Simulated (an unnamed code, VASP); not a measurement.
BN: VASP beside the unnamed code

Contents of INCAR:

```
SYSTEM = BN
ALGO = Normal
EDIFF = 1E-6
ENCUT = 520
GGA = PE
ISIF = 2
ISMEAR = 1
IVDW = 12
LASPH = .TRUE.
LCHARG = .TRUE.
LELF = .TRUE.
LREAL = .FALSE.
LVHAR = .TRUE.
LWAVE = .FALSE.
NBANDS = 16
NELM = 80
PREC = Accurate
SIGMA = 0.05
```

KPOINTS

```
k-points
0
G
  12 12 4
  0 0 0
```

POSCAR

```
BN
1.0
    2.5061127838      0.0000000000      0.0000000000
   -1.2530563919      2.1703573356      0.0000000000
    0.0000000000      0.0000000000      6.5923998870
B N
2 2
Direct
    0.0147441159      0.0294882317      0.5000000000
    0.3385370566      0.6770741131      0.0000000000
   -0.0040157147     -0.0080314294      0.0000000000
    0.6552874974      0.3105749947      0.5000000000
```

Input for the unnamed code:

```yaml
crystal:
  lattice:
    - [2.5061127838, 0.0, 0.0]
    - [-1.2530563919, 2.1703573356, 0.0]
    - [0.0, 0.0, 6.592399887]
  atoms:
    - { symbol: B, position: [0.0147441159, 0.0294882317, 0.5] }
    - { symbol: B, position: [0.3385370566, 0.6770741131, 0.0] }
    - { symbol: "N", position: [-0.0040157147, -0.0080314294, 0.0] }
    - { symbol: "N", position: [0.6552874974, 0.3105749947, 0.5] }
basis:
  ecutwfc: 520.0
kpoints:
  mp_grid: { grid: [12, 12, 4] }
hamiltonian:
  xc: pbe
  dispersion: d3bj
scf:
  occupations: { method: methfessel_paxton, width: 0.05 }
output:
  forces: true
  stress: true
  eigenvalues: true
```

Change from the starting cell: mode 4 frozen in at +0.000 Å and mode 10 at +0.064 Å (largest displacements).

Alike in both runs: task single point; functional PBE; dispersion D3(BJ); k mesh 12 × 12 × 4; occupations methfessel-paxton of order 1, width 0.05 eV; no spin polarisation.

```csv
,VASP,unnamed code
version,VASP 6.6.1,unnamed code
potentials or method,"VASP PAW PBE potentials, release 64 (B, N)","scalar-relativistic, plane waves, PAW"
plane-wave cutoff (eV),520,520
valence electrons in the cell,16,16
```

The unnamed code gave:

- gap on the k mesh at the Fermi level (eV): 4.14
- least direct gap on the mesh (eV): 4.49
- pressure (GPa): 2.5
- traceless stress, the component that is largest in VASP (GPa): 8.99
- rms of the force components (eV/Å): 1.700

Task: What did VASP give for the same quantities?

Result: gap on the k mesh at the Fermi level (eV): 4.14; least direct gap on the mesh (eV): 4.48; pressure (GPa): 2.5; traceless stress, the component that is largest in VASP (GPa): 9.09; rms of the force components (eV/Å): 1.694.

Atom by atom the forces differ by 0.005 eV/Å (rms over components).

Run times:

|  | VASP | unnamed code |
| --- | --- | --- |
| wall time | not given | 6.7 s |
| run on | 1 core | 1 thread |
| processor | Intel Xeon 8259CL | Arm Neoverse V1 |
| launch command | `mpirun -np 1 vasp_std > vasp.out` | `dft run input.yaml --threads 1 --pin off --max-ram 2048MiB --backend cpu --events-out ev --progress --plain --runs-dir out` |

Each time is that of a single run on a shared host, so it is rough. A time includes anything else that the run computed. The unnamed code was a development build.
